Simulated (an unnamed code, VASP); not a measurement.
## Cd in VASP and in the unnamed code

```
Cd
1.0
     2.92859    0.00000    0.00000
    -1.46429    2.53623    0.00000
     0.00000    0.00000    5.82647
Cd
2
Direct
  0.33333 0.66667 0.25000
  0.66667 0.33333 0.75000
```

Change from the starting cell: volume scaled by 0.97, PAW files.

Alike in both runs: task electric field gradients; functional PBEsol; k mesh 14 × 14 × 6; occupations fermi-dirac, width 0.03 eV; no spin polarisation.

```csv
,VASP,unnamed code
version,VASP 6.6.1,unnamed code
potentials or method,"VASP PAW PBE potentials, release 64 (Cd)","PAW with the unnamed code's default frozen-core files, scalar-relativistic"
plane-wave cutoff (eV),520,420
valence electrons in the cell,24,40
```

```tsv
	VASP	unnamed code	unnamed code less VASP
pressure (GPa)	-0.2	-0.6	-0.37
traceless stress, the component that is largest in VASP (GPa)	-0.77	-0.58	+0.185
size of Vzz on the site where it differs most (V/Å²)	105.5	95.7	-9.76
```

VASP's potentials were made for PBE, not for PBEsol. With one functional, cell and mesh, what is left measures potentials, basis and numerics. VASP's potentials hold 24 valence electrons a cell and the unnamed code's 40, so a difference there can come from the potentials and not from the codes.

How long it took:

- unnamed code: 7.1 s of wall time on 1 thread of an Arm Neoverse V1, started by `dft run input.yaml --threads 1 --pin off --max-ram 2048MiB --backend cpu --events-out ev --progress --plain --runs-dir out`.

Each run was timed once on a shared host, so it is rough. A time includes anything else that the run computed. The unnamed code was a development build.
